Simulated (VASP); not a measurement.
A run of VASP 6.6.1:

Contents of INCAR:

```
PREC     = Accurate       # precision mode
ENCUT    = 750            # plane-wave cutoff, eV
EDIFF    = 1E-6           # SCF threshold, eV
ISMEAR   = -1             # smearing method
SIGMA    = 0.05           # smearing width, eV
LREAL    = F              # projectors in reciprocal space
LASPH    = T              # aspherical terms in the spheres
NELM     = 120            # most SCF steps
ALGO     = Normal         # electronic algorithm
ISIF     = 2              # what is computed and relaxed
LWAVE    = F              # write WAVECAR
LCHARG   = F              # write CHGCAR
GGA      = PE             # functional
NBANDS   = 10             # bands
GGA_COMPAT= F
```

KPOINTS

```
Automatic mesh
0
Gamma
  11 11 11
```

POSCAR

```
Li
1.0
    0.0000000000      2.9456918260      2.9456918260
    2.9456918260      0.0000000000      2.9456918260
    2.9456918260      2.9456918260      0.0000000000
Li
2
Direct
   -0.1250000000     -0.1250000000     -0.1250000000
    0.1250000000      0.1250000000      0.1250000000
```

Potentials or basis: VASP PAW PBE potentials, release 64 (Li_sv).

Launch:

```console
$ cat potpaw_PBE.64/Li_sv/POTCAR > POTCAR
$ mpirun -np 1 vasp_std > vasp.out
```

Hardware: 1 thread of Intel Xeon 8481C, with other jobs on the host.

**Question.** Estimate the wall time of this run.

**Answer.** Run time: 24 s on 1 thread of Intel Xeon 8481C (shared host), peak memory 0.23 GiB. Counts: scf iterations 9, k points 56.
